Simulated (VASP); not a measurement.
The system is HWCl6.

```
H W Cl
1.0
     6.33852    0.00000    0.00000
    -3.16926    5.48932    0.00000
     0.00000    0.00000    5.92295
H W Cl
1 1 6
Direct
  0.00000 0.00000 0.50000
  0.33333 0.66667 0.00000
  0.04449 0.68382 0.22967
  0.04449 0.36066 0.77033
  0.31618 0.95551 0.77033
  0.31618 0.36066 0.22967
  0.63934 0.95551 0.22967
  0.63934 0.68382 0.77033
```

The cell was generated, and may not be a known phase.

```yaml
Program: VASP 6.6.1
Task: relaxation of cell and atoms
Functional: PBE
Potentials_or_basis: VASP PAW PBE potentials, release 64 (H, W_sv, Cl)
Cutoff: 500 eV
k_mesh: 2 × 2 × 2
Occupations: gaussian, width 0.15 eV
Spin: no spin polarisation
```

At the start: pressure -1.0 GPa; volume 25.76 Å³/atom.

Problem. How do energy, volume and symmetry change on relaxing?

Solution. Over 6 steps the energy falls by 4.0 meV/atom and the volume is 24.84 Å³/atom (-3.6 %); space group P312 (No. 149, to 0.1 Å) before and after.

Step by step:
| step | energy change (eV) | largest force (eV/Å) | pressure (GPa) | volume (Å³) |
| --- | --- | --- | --- | --- |
| 1 | 0.0000 | 0.1764 | -1.02 | 206.08 |
| 2 | -0.0064 | 0.3262 | 0.78 | 201.25 |
| 3 | -0.0130 | 0.1522 | 0.01 | 203.23 |
| 4 | -0.0194 | 0.1210 | -0.05 | 202.43 |
| 5 | -0.0255 | 0.0919 | -0.19 | 200.60 |
| 6 | -0.0323 | 0.0796 | -0.14 | 198.72 |

Final structure:
```xyz
8
Lattice="6.2971 0.0000 0.0000 -3.1485 5.4534 0.0000 0.0000 0.0000 5.7868" Properties=species:S:1:pos:R:3 pbc="T T T"
H    -3.1485    5.4534    2.8934
W     0.0000    3.6356    5.7868
Cl   -1.8967    3.7116    1.3265
Cl   -0.8826    1.9550    4.4603
Cl   -1.0142    5.2402    4.4603
Cl    0.8826    1.9550    1.3265
Cl    1.0142    5.2402    1.3265
Cl    1.8967    3.7116    4.4603
```

Caveat: the k points lie up to 0.58 Å⁻¹ apart in the final cell, too coarse for converged energies and pressures of a metal; an odd number of electrons without spin polarisation forces a metal; a magnetic or distorted state may lie lower; the relaxation stopped at a loose force limit of 0.08 eV/Å, so its end isn't a converged minimum.

The PBE cell relaxation behind this (8 atoms in its input) took 4 min of wall time on one MPI rank of Intel Xeon 8481C. Launch command: `mpirun -np 1 vasp_std > vasp.out`. The host was shared, so the time is rough.
